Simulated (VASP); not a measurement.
# InGaAs2 (R3m) in VASP: further runs

Runs on InGaAs2. Level: LDA. Tasks: single point.

Program: VASP 6.6.1. These are calculated values, not measurements. Logs are shortened: lines on timing, memory, paths and dates and some standing lists are left out, and cuts for length are marked.

**1. The cell of the first run**

It takes space group R3m (No. 160, trigonal). The conventional cell has a = 3.973 Å, b = 3.973 Å, c = 19.624 Å, α = 90.00°, β = 90.00°, γ = 120.00°. Within 3.3 Å of In (site symmetry 3m) lie 4 As at 2.49 to 2.52 Å. Ga (site symmetry 3m) has 4 As at 2.35 to 2.40 Å within 3.1 Å. As (site symmetry 3m) has 1 Ga at 2.35 Å and 3 In at 2.49 Å within 3.1 Å. Within 3.2 Å of As (site symmetry 3m) lie 3 Ga at 2.40 Å and 1 In at 2.52 Å.

**2. Single point, LDA**

File INCAR:

```
SYSTEM = InGaAs2
PREC = Accurate
ENCUT = 500
EDIFF = 1E-6
ISMEAR = -1
SIGMA = 0.15
LREAL = .FALSE.
LASPH = .TRUE.
NELM = 120
ALGO = Normal
ISIF = 2
LWAVE = .FALSE.
LCHARG = .TRUE.
LELF = .TRUE.
LVHAR = .TRUE.
NBANDS = 26
GGA_COMPAT = .FALSE.
```

File KPOINTS:

```
regular mesh
0
G
  12 12 12
  0 0 0
```

File POSCAR:

```
InGaAs2
1.0
    1.9866401774      1.1469872412      6.5414717946
   -1.9866401774      1.1469872412      6.5414717946
    0.0000000000     -2.2939744825      6.5414717946
In Ga As
1 1 2
Direct
    0.6234396402      0.6234396402      0.6234396402
    0.1256326816      0.1256326816      0.1256326816
    0.0060285078      0.0060285078      0.0060285078
    0.4949001704      0.4949001704      0.4949001704
```

Potentials or basis: VASP PAW LDA potentials, release 64 (In_d, Ga_d, As).

Run with:

```sh
cat potpaw_LDA.64/In_d/POTCAR potpaw_LDA.64/Ga_d/POTCAR potpaw_LDA.64/As/POTCAR > POTCAR
mpirun -np 1 vasp_std > vasp.out
```

OUTCAR:

```text
SYSTEM = InGaAs2
   PREC = Accurate
   ENCUT = 500
   EDIFF = 1E-6
   ISMEAR = -1
   LREAL = .FALSE.
   LASPH = .TRUE.
   NELM = 120
   ISIF = 2

 ion  position               nearest neighbor table
   1  0.623  0.623  0.623-   3 2.49   3 2.49   3 2.49   4 2.52
   2  0.126  0.126  0.126-   3 2.35   4 2.40   4 2.40   4 2.40
   3  0.006  0.006  0.006-   2 2.35   1 2.49   1 2.49   1 2.49
   4  0.495  0.495  0.495-   2 2.40   2 2.40   2 2.40   1 2.52

  LATTYP: Found a trigonal (rhomboedric) cell.
 ALAT       =     6.9320395387
 COS(alpha) =     0.8357344992

  Lattice vectors:

 A1 = (   1.9866401774,   1.1469872412,   6.5414717946)
 A2 = (  -1.9866401774,   1.1469872412,   6.5414717946)
 A3 = (   0.0000000000,  -2.2939744825,   6.5414717946)

Analysis of symmetry for initial positions (statically):
=====================================================================
 Subroutine PRICEL returns:
 Original cell was already a primitive cell.

 Routine SETGRP: Setting up the symmetry group for a
 trigonal (rhombohedral) supercell.

 Subroutine GETGRP returns: Found  6 space group operations
 (whereof  6 operations were pure point group operations)
 out of a pool of 12 trial point group operations.

The static configuration has the point symmetry C_3v.

Analysis of symmetry for dynamics (positions and initial velocities):
=====================================================================
 Subroutine PRICEL returns:
 Original cell was already a primitive cell.

 Routine SETGRP: Setting up the symmetry group for a
 trigonal (rhombohedral) supercell.

 Subroutine GETGRP returns: Found  6 space group operations
 (whereof  6 operations were pure point group operations)
 out of a pool of 12 trial point group operations.

The dynamic configuration has the point symmetry C_3v.

 Subroutine INISYM returns: Found  6 space group operations
 (whereof  6 operations are pure point group operations),
 and found     1 'primitive' translations

----------------------------------------------------------------------------------------

                                     Primitive cell

  volume of cell :      89.4344

  direct lattice vectors                    reciprocal lattice vectors
     1.986640177  1.146987241  6.541471795     0.251681208  0.145308213  0.050956932
    -1.986640177  1.146987241  6.541471795    -0.251681208  0.145308213  0.050956932
[... 88 lines left out ...]
   NELM   =    120;   NELMIN=  2; NELMDL= -5     # of ELM steps
   EDIFF  = 0.1E-05   stopping-criterion for ELM
   LREAL  =      F    real-space projection
   EDIFFG = 0.1E-04   stopping-criterion for IOM
   NSW    =      0    number of steps for IOM
   IBRION =     -1    ionic relax: 0-MD 1-quasi-New 2-CG
   NFREE  =      0    steps in history (QN), initial steepest desc. (CG)
   ISIF   =      2    stress and relaxation
   ISYM   =      2    0-nonsym 1-usesym 2-fastsym
   POTIM  = 0.5000    time-step for ionic-motion
   TEBEG  =    0.0;   TEEND  =   0.0 temperature during run
   PSTRESS=    0.0 pullay stress
   NELECT =      36.0000    total number of electrons
   NUPDOWN=      -1.0000    fix difference up-down
   EMIN   =  10.00;   EMAX   =-10.00  energy-range for DOS
   EFERMI =   0.00;   METHOD = LEGACY
   ISMEAR =    -1;   SIGMA  =   0.15  broadening in eV -4-tet -1-fermi 0-gaus
   EFERMI_NEDOS =   21; number of points for ismear=-14 and -15
   IALGO  =     38    algorithm
   IMIX   =      4    mixing-type and parameters
     AMIX     =   0.40;   BMIX     =  1.00
     AMIX_MAG =   1.60;   BMIX_MAG =  1.00
  volume/ion in A,a.u.               =      22.36       150.88
  Fermi-wavevector in a.u.,A,eV,Ry     =   1.208762  2.284229 19.879550  1.461106
  Thomas-Fermi vector in A             =   2.344360
   LORBIT       =      0    0 simple, 1 ext, 2 COOP (PROOUT), +10 PAW based schemes
   GGA     = CA    functional components
   LHFCALC =     F    Hartree Fock is set to
   AEXX    =    0.0000 exact exchange contribution
   IVDW    =     0    specifies the selected vdW correction
   LEPSILON=     F    determine dielectric tensor
   LRPA    =     F    only Hartree local field effects (RPA)
 non-spin polarized calculation
  energy-cutoff  :      500.00
  volume of cell :       89.43
 maximum number of plane-waves:      2301
 NGX is ok and might be reduce to    54
   NGX = 25   NGY = 25   NGZ = 25

 number of electron      35.9999998 magnetization

 Free energy of the ion-electron system (eV)
  ---------------------------------------------------
  ext. energy  EPLUGINS =         0.00000000
  ---------------------------------------------------
  free energy    TOTEN  =       -18.32698266 eV

  energy without entropy =      -18.32114009  energy(sigma->0) =      -18.32406137

 E-fermi :   5.7958     XC(G=0): -10.1609

 val. band max:        5.6957999982   @ k =   0.0000   0.0000   0.0000
 cond. band min:       5.9034447865   @ k =   0.0833   0.0833   0.0833
 fundamental gap:      0.2076447883
 Fermi energy:         5.7958439414

 k-point     1 :       0.0000    0.0000    0.0000
  band No.  band energies     occupation
      1     -10.0050      2.00000
      2      -9.9195      2.00000
      3      -9.9195      2.00000
      4      -9.8393      2.00000
      5      -9.8393      2.00000
      6      -9.3560      2.00000
[... 685 lines left out ...]
     25      12.8662      0.00000
     26      13.7714      0.00000

 [... further k-points ...]

------------------------ aborting loop because EDIFF is reached ----------------------------------------

  FORCE on cell =-STRESS in cart. coord.  units (eV):
  Direction    XX          YY          ZZ          XY          YZ          ZX
  --------------------------------------------------------------------------------------
  -------------------------------------------------------------------------------------
  Total        4.6578239      4.6578239      4.6648966      0.0000000     -0.0000000      0.0000000
  in kB       83.4428482     83.4428482     83.5695522      0.0000000     -0.0000000      0.0000000
  external PRESSURE =      83.4850829 kB  Pullay stress =       0.0000000 kB

 VOLUME and BASIS-vectors are now :
 -----------------------------------------------------------------------------
  energy-cutoff  :      500.00
  volume of cell :       89.43
      direct lattice vectors                 reciprocal lattice vectors
     1.986640177  1.146987241  6.541471795     0.251681208  0.145308213  0.050956932
    -1.986640177  1.146987241  6.541471795    -0.251681208  0.145308213  0.050956932
     0.000000000 -2.293974482  6.541471795     0.000000000 -0.290616427  0.050956932

 POSITION                                       TOTAL-FORCE (eV/Angst)
 -----------------------------------------------------------------------------------
      0.00000     -0.00000     12.23464         0.000000      0.000000     -0.004466
      0.00000     -0.00000      2.46547         0.000000     -0.000000      0.005908
      0.00000     -0.00000      0.11831         0.000000      0.000000     -0.004908
      0.00000     -0.00000      9.71213         0.000000     -0.000000      0.003466
 -----------------------------------------------------------------------------------
    total drift:                                0.000000      0.000000      0.000049

  FREE ENERGIE OF THE ION-ELECTRON SYSTEM (eV)
  ---------------------------------------------------
  free  energy   TOTEN  =       -18.3269826604 eV

  energy  without entropy=      -18.3211400853  energy(sigma->0) =      -18.32406137
```

OSZICAR:

```text
N       E                     dE             d eps       ncg     rms          rms(c)
DAV:   1     0.269372493774E+03    0.26937E+03   -0.16774E+04  9848   0.180E+03
DAV:   2     0.122132303480E+02   -0.25716E+03   -0.24846E+03 10142   0.413E+02
DAV:   3    -0.178923740742E+02   -0.30106E+02   -0.29625E+02 12392   0.134E+02
DAV:   4    -0.189482517788E+02   -0.10559E+01   -0.10528E+01 11760   0.259E+01
DAV:   5    -0.189800553331E+02   -0.31804E-01   -0.31792E-01 13914   0.447E+00    0.709E+00
DAV:   6    -0.184315167198E+02    0.54854E+00   -0.72397E-01 13764   0.134E+01    0.386E+00
DAV:   7    -0.183337198677E+02    0.97797E-01   -0.42724E-01 15118   0.448E+00    0.792E-01
DAV:   8    -0.183279684035E+02    0.57515E-02   -0.53692E-02 13580   0.262E+00    0.602E-01
DAV:   9    -0.183270589989E+02    0.90940E-03   -0.35454E-03 11018   0.504E-01    0.251E-01
DAV:  10    -0.183269746837E+02    0.84315E-04   -0.62402E-04 14056   0.351E-01    0.108E-01
DAV:  11    -0.183269861259E+02   -0.11442E-04   -0.19789E-04 13296   0.181E-01    0.284E-02
DAV:  12    -0.183269825364E+02    0.35895E-05   -0.19525E-05 13368   0.322E-02    0.118E-02
DAV:  13    -0.183269826604E+02   -0.12404E-06   -0.17260E-06  9070   0.745E-03
   1 F= -.18326983E+02 E0= -.18324061E+02  d E =-.584258E-02
```

Wall time 33 min (1 thread of Oxide Virtual Turin-like, shared host); peak memory 0.59 GiB.

Results:

```
Free energy            : -18.3270 eV
Pressure               : 8.3 GPa
Largest force          : 0.006 eV/Å
Band gap on the k mesh : 0.20 eV
```

Forces in eV/Å, atoms in the order of the input:
```
In   0.000  0.000 -0.004
Ga   0.000  0.000  0.006
As   0.000  0.000 -0.005
As   0.000  0.000  0.003
```

Caveat: the cell stands under pressure; the smearing spreads over this small gap; semilocal functionals underestimate gaps, and a narrow one can read as zero; spin-orbit coupling is left out, which moves the levels of the heavy elements. A k mesh can miss the band edges.

**3. Single point, LDA**

This run uses another cell than the first one, of 24.66 Å³/atom.

File INCAR:

```
PREC = Accurate ; ENCUT = 500
EDIFF = 1E-6 ; ISMEAR = 0
SIGMA = 0.1 ; LREAL = False
LASPH = True ; NELM = 120
ALGO = Normal ; ISIF = 2
LWAVE = False ; LCHARG = False
NBANDS = 26 ; GGA_COMPAT = False
```

File KPOINTS:

```
regular mesh
0
Gamma
  12 12 12
```

File POSCAR:

```
InGaAs2
1.0
    2.0555517964      1.1867733830      6.7400113295
   -2.0555517964      1.1867733830      6.7400113295
    0.0000000000     -2.3735467660      6.7400113295
In Ga As
1 1 2
Direct
    0.6242874763      0.6242874763      0.6242874763
    0.1250448902      0.1250448902      0.1250448902
    0.0053289911      0.0053289911      0.0053289911
    0.4953396424      0.4953396424      0.4953396424
```

Potentials or basis: VASP PAW LDA potentials, release 64 (In_d, Ga_d, As).

Run with:

```sh
cat potpaw_LDA.64/In_d/POTCAR potpaw_LDA.64/Ga_d/POTCAR potpaw_LDA.64/As/POTCAR > POTCAR
mpirun -np 1 vasp_std > vasp.out
```

It took 30 min on 1 thread of Oxide Virtual Turin-like, shared host; peak memory 0.63 GiB.

The run converged. Its results:

| Quantity | Value |
| --- | --- |
| Free energy | -18.5525 eV |
| Pressure | 0.2 GPa |
| Largest force | 0.006 eV/Å |
| Band gap on the k mesh | zero (filled and empty bands touch) |

Forces on the atoms (eV/Å):
```
In   0.000  0.000 -0.005
Ga   0.000  0.000  0.006
As   0.000  0.000 -0.005
As   0.000  0.000  0.003
```

Levels at points of the mesh, in eV from the Fermi level:
```tsv
k point	band 14	band 15	band 16	band 17	band 18	band 19	band 20	band 21	band 22	band 23
(0.00, 0.00, 0.00)	-1.34	-1.34	-0.47	-0.18	-0.06	-0.06	0.94	3.52	3.52	3.59
(0.50, 0.00, 0.00)	-5.78	-3.32	-3.21	-2.36	-1.81	1.56	2.42	4.11	4.32	5.42
(0.50, 0.50, 0.00)	-6.24	-2.76	-2.75	-1.28	-1.17	0.60	1.21	1.62	4.41	4.49
(0.50, 0.50, 0.50)	-4.06	-1.11	-1.11	-0.49	-0.49	0.48	1.72	4.05	4.05	4.60
```

Caveat: semilocal functionals underestimate gaps, and a narrow one can read as zero; spin-orbit coupling is left out, which moves the levels of the heavy elements.

**4. Single point, LDA**

This run uses another cell than the first one, of 24.67 Å³/atom.

File INCAR:

```
  PREC = Accurate
  ENCUT = 500
  EDIFF = 1E-6
  ISMEAR = -1
  SIGMA = 0.15
  LREAL = F
  LASPH = T
  NELM = 120
  ALGO = Normal
  ISIF = 2
  LWAVE = F
  LCHARG = F
  GGA = CA
  NBANDS = 26
  GGA_COMPAT = F
```

File KPOINTS:

```
Automatic mesh
0
Gamma
  12 12 12
```

File POSCAR:

```
InGaAs2
1.0
    2.0557896080      1.1869106836      6.7398100748
   -2.0557896080      1.1869106836      6.7398100748
    0.0000000000     -2.3738213672      6.7398100748
In Ga As
1 1 2
Direct
    0.6242372101      0.6242372101      0.6242372101
    0.1251040559      0.1251040559      0.1251040559
    0.0053582473      0.0053582473      0.0053582473
    0.4953014867      0.4953014867      0.4953014867
```

Run with:

```sh
cat potpaw_LDA.64/In_d/POTCAR potpaw_LDA.64/Ga_d/POTCAR potpaw_LDA.64/As/POTCAR > POTCAR
mpirun -np 1 vasp_std > vasp.out
```

Run time: 37 min. Hardware: 1 thread of Oxide Virtual Turin-like, shared host; peak memory 0.63 GiB.

The run converged. Its results:

| Property | Result |
| --- | --- |
| Free energy | -18.5551 eV |
| Pressure | 0.2 GPa |
| Largest force | 0.007 eV/Å |
| Band gap on the k mesh | zero (filled and empty bands touch) |

Forces on the atoms (eV/Å):
```
In   0.000  0.000 -0.003
Ga   0.000  0.000  0.007
As   0.000  0.000 -0.006
As   0.000  0.000  0.002
```

Levels at points of the mesh, in eV from the Fermi level:
| k point | band 14 | band 15 | band 16 | band 17 | band 18 | band 19 | band 20 | band 21 | band 22 | band 23 |
| --- | --- | --- | --- | --- | --- | --- | --- | --- | --- | --- |
| (0.00, 0.00, 0.00) | -1.54 | -1.54 | -0.67 | -0.38 | -0.26 | -0.26 | 0.74 | 3.32 | 3.32 | 3.39 |
| (0.50, 0.00, 0.00) | -5.98 | -3.52 | -3.41 | -2.56 | -2.01 | 1.36 | 2.22 | 3.91 | 4.12 | 5.22 |
| (0.50, 0.50, 0.00) | -6.44 | -2.97 | -2.95 | -1.48 | -1.37 | 0.40 | 1.01 | 1.42 | 4.21 | 4.29 |
| (0.50, 0.50, 0.50) | -4.26 | -1.31 | -1.31 | -0.69 | -0.69 | 0.28 | 1.52 | 3.85 | 3.85 | 4.39 |

Caveat: semilocal functionals underestimate gaps, and a narrow one can read as zero; spin-orbit coupling is left out, which moves the levels of the heavy elements.

**5. Summary**

| cell | smearing | gap on the mesh (eV) | pressure (GPa) | largest force (eV/Å) |
| --- | --- | --- | --- | --- |
| a = 6.932 Å, angles 33.3°, 4 atoms, atomic positions A | fermi-dirac 0.15 eV | 0.20 | 8.3 | 0.01 |
| a = 7.146 Å, angles 33.4°, 4 atoms, atomic positions B | gaussian 0.1 eV | none | 0.2 | 0.01 |
| a = 7.146 Å, angles 33.4°, 4 atoms, atomic positions C | fermi-dirac 0.15 eV | none | 0.2 | 0.01 |

Alike in all rows: task single point; level LDA; potentials or basis VASP PAW LDA potentials, release 64 (In_d, Ga_d, As); no spin polarisation; k mesh 12 × 12 × 12; cutoff (eV) 500.

Caveats: semilocal functionals underestimate gaps, and a narrow one can read as zero; spin-orbit coupling is left out, which moves the levels of the heavy elements; the cell stands under pressure (at least some runs); the smearing spreads over this small gap (at least some runs).

Absolute energies hang on the potentials; compare differences alone.

The gap in the log of VASP goes by the Fermi energy; the results here count the filled bands.